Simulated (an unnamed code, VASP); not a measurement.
**PbI2 in VASP and in the unnamed code**

```xyz
3
Lattice="4.6785 0.0000 0.0000 -2.3393 4.0517 0.0000 0.0000 0.0000 7.6904" Properties=species:S:1:pos:R:3 pbc="T T T"
Pb    0.0000    0.0000    0.0000
I     0.0000    2.7012    1.8556
I     2.3393    1.3506    5.8348
```

Alike in both runs: task relaxation of cell and atoms; functional LDA; k mesh 6 × 6 × 4; occupations gaussian, width 0.02 eV; no spin polarisation.

```csv
,VASP,unnamed code
version,VASP 6.6.1,unnamed code
potentials or method,"VASP PAW LDA potentials, release 64 (Pb_d, I), cutoff 500 eV","scalar-relativistic, plane waves, PAW"
valence electrons in the cell,28,48
```

```csv
,VASP,unnamed code,unnamed code less VASP
"gap on the k mesh at the Fermi level, each at its own relaxed structure (eV)",1.89,1.91,+0.013
relaxed volume (Å³/atom),39.14,39.17,+0.024
relaxed length of the cell vector where the two differ most in proportion (Å),4.469,4.471,+0.0023
```

LDA's correlation is that of Perdew and Zunger in VASP and of Perdew and Wang (1992) in the unnamed code. VASP's potentials hold 28 valence electrons a cell and the unnamed code's 48, so a difference there can come from the potentials and not from the codes.

Neither program's run includes spin-orbit coupling. Noted on VASP's run: the volume moved by over 15 %.

How long it took:

|  | VASP | unnamed code |
| --- | --- | --- |
| wall time | not given | 52 s |
| run on | 1 core | 1 thread |
| processor | Intel Xeon 8259CL | Arm Neoverse V2 |
| launch command | `mpirun -np 1 vasp_std > vasp.out` | `dft run input.yaml --threads 1 --pin off --max-ram 2560MiB --backend cpu --events-out ev --progress --plain --runs-dir out` |

Each time is that of a single run on a shared host, so it is rough. The unnamed code's time covers its whole relaxation, of 9 steps. The unnamed code was a development build. These times show the scale of the cost.
